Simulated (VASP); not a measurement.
Here is a VASP 6.6.1 calculation.

File INCAR:

```
SYSTEM = Ag
ALGO     = Normal         ! electronic algorithm
EDIFF    = 1E-6           ! SCF threshold, eV
ENCUT    = 500            ! plane-wave cutoff, eV
GGA      = PE             ! functional
GGA_COMPAT= .FALSE.      
ISIF     = 2              ! what is computed and relaxed
ISMEAR   = -1             ! smearing method
LASPH    = .TRUE.         ! aspherical terms in the spheres
LCHARG   = .FALSE.        ! write CHGCAR
LREAL    = .FALSE.        ! projectors in reciprocal space
LWAVE    = .FALSE.        ! write WAVECAR
NBANDS   = 12             ! bands
NELM     = 120            ! most SCF steps
PREC     = Accurate       ! precision mode
SIGMA    = 0.15           ! smearing width, eV
```

KPOINTS

```
k-points
0
G
  16 16 16
  0 0 0
```

Contents of POSCAR:

```
Ag
1.0
    0.0000000000      2.0746601191      2.0746601191
    2.0746601191      0.0000000000      2.0746601191
    2.0746601191      2.0746601191      0.0000000000
Ag
1
Direct
    0.0000000000      0.0000000000      0.0000000000
```

Potentials or basis: VASP PAW PBE potentials, release 64 (Ag).

Run with:

```sh
$ cat potpaw_PBE.64/Ag/POTCAR > POTCAR
$ mpirun -np 1 vasp_std > vasp.out
```

What does it give for the band gap on the k mesh?

Zero (an odd number of electrons rules out a gap without spin polarisation).

Predict the pressure.

-0.1 GPa.

The PBE single point behind this took 12 s (wall time) on one MPI rank of Intel Xeon 8481C. The host was shared with other jobs.
